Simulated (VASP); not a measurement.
Runs of VASP 6.6.1 on Pd. The structure is that of space group Fd-3m (No. 227), or close to it. The cells are those of the table. This isn't the form of Pd at room conditions, which is fcc.

```tsv
cell	k mesh	gap on the mesh (eV)	pressure (GPa)
a = 4.208 Å, angles 60.0°, 2 atoms	11 × 11 × 11	none	-2.2
a = 4.261 Å, angles 60.0°, 2 atoms	11 × 11 × 11	none	-3.7
a = 4.040 Å, angles 60.0°, 2 atoms	11 × 11 × 11	none	(b)
a = 4.154 Å, angles 60.0°, 2 atoms	10 × 10 × 10	none	-0.2
a = 4.313 Å, angles 60.0°, 2 atoms	11 × 11 × 11	none	(a)
a = 4.097 Å, angles 60.0°, 2 atoms	11 × 11 × 11	none	2.4
a = 4.154 Å, angles 60.0°, 2 atoms	11 × 11 × 11	none	-0.2
a = 4.154 Å, angles 60.0°, 2 atoms	15 × 15 × 15	none	-0.2
```

Alike in all rows: task single point; level revPBE; potentials or basis VASP PAW PBE potentials, release 64 (Pd); no spin polarisation; cutoff (eV) 500; smearing fermi-dirac 0.1 eV.

Q: Fill in the values left out.

A: (a) -4.8; (b) 5.7.

Caveats: the PAW data sets were made with another functional, which shifts forces and pressure a little; the cell stands under tension (at least some runs); the cell stands under pressure (at least some runs).

A k mesh can miss the band edges, and the runs leave out spin-orbit coupling on Pd.

A gap of «none» marks levels without a gap at the run's occupations.

Cost: 8 timed runs behind this (revPBE single point; inputs of 2 atoms) took 38 s to 1.8 min of wall time each (median 41 s), on one MPI rank of Intel Xeon 8481C. Launch command: `mpirun -np 1 vasp_std > vasp.out`. The hosts were shared with other jobs, which can slow a run.
